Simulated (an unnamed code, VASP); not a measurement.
**In3As in VASP and in the unnamed code**

```
In As
1.0
    -2.36743    2.36743    4.58862
     2.36743   -2.36743    4.58862
     2.36743    2.36743   -4.58862
In As
3 1
Direct
  0.75000 0.25000 0.50000
  0.25000 0.75000 0.50000
  0.50000 0.50000 0.00000
  0.00000 0.00000 0.00000
```

Change from the starting cell: species swapped into the CdPd3 type (I4/mmm, No. 139).

Alike in both runs: task relaxation of cell and atoms; functional PBE; k mesh 14 × 14 × 14; occupations gaussian, width 0.1 eV; no spin polarisation.

```csv
,VASP,unnamed code
version,VASP 6.6.1,unnamed code
potentials or method,"VASP PAW PBE potentials, release 64 (In_d, As)","scalar-relativistic, plane waves, PAW"
plane-wave cutoff (eV),600,420
valence electrons in the cell,44,54
```

The unnamed code gave:

| Property | Result |
| --- | --- |
| gap on the k mesh at the Fermi level, each at its own relaxed structure (eV) | none |
| relaxed volume (Å³/atom) | 25.67 |
| relaxed length of the cell vector where the two differ most in proportion (Å) | 5.613 |

Question: Which values does VASP return?

Answer: gap on the k mesh at the Fermi level, each at its own relaxed structure (eV): none; relaxed volume (Å³/atom): 25.64; relaxed length of the cell vector where the two differ most in proportion (Å): 5.612.

A gap of «none» marks a metal or a gap that the smearing closes. VASP's potentials hold 44 valence electrons a cell and the unnamed code's 54, so a difference there can come from the potentials and not from the codes.

Run times:

- unnamed code: 260 s of wall time on 1 thread of an Arm Neoverse V2, started by `dft run input.yaml --threads 1 --pin off --max-ram 2560MiB --backend cpu --events-out ev --progress --plain --runs-dir out`.

Each time is that of a single run on a host shared with other jobs, which can slow it. The unnamed code's time covers its whole relaxation, of 6 steps. The unnamed code was a development build. These times show the scale of the cost.
